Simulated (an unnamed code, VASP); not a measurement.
**C: VASP beside the unnamed code**

```
CELL_PARAMETERS angstrom
1.23248 0.71157 3.36094
-1.23248 0.71157 3.36094
0.00000 -1.42315 3.36094
ATOMIC_POSITIONS crystal
C 0.15725 0.15725 0.19941
C 0.84275 0.84275 0.80059
```

Change from the starting cell: mode 4 frozen in at +0.048 Å and mode 6 at -0.060 Å (largest displacements).

Alike in both runs: task single point; functional PBE; dispersion D3(BJ); k mesh 15 × 15 × 15; occupations gaussian, width 0.05 eV; no spin polarisation.

```csv
,VASP,unnamed code
version,VASP 6.6.1,unnamed code
potentials or method,"VASP PAW PBE potentials, release 64 (C)","scalar-relativistic, plane waves, PAW"
plane-wave cutoff (eV),520,520
valence electrons in the cell,8,8
```

The unnamed code gave:

| Item | Value |
| --- | --- |
| gap on the k mesh at the Fermi level (eV) | 0.19 |
| least direct gap on the mesh (eV) | 0.65 |
| pressure (GPa) | 6.9 |
| traceless stress, the component that is largest in VASP (GPa) | 18.44 |
| rms of the force components (eV/Å) | 4.280 |

Question: Which values does VASP return?

Answer: gap on the k mesh at the Fermi level (eV): 0.19; least direct gap on the mesh (eV): 0.65; pressure (GPa): 7.2; traceless stress, the component that is largest in VASP (GPa): 18.87; rms of the force components (eV/Å): 4.290.

Atom by atom the forces differ by 0.010 eV/Å (rms over components).

Time and hardware:

- unnamed code: 5.1 s of wall time on 1 thread of an AMD EPYC 9R45 (Zen 5), started by `dft run input.yaml --threads 1 --pin off --max-ram 2048MiB --backend cpu --events-out ev --progress --plain --runs-dir out`.

Each run was timed once on a host shared with other jobs, which can slow it. A time includes anything else that the run computed. The unnamed code was a development build. These times show the scale of the cost.
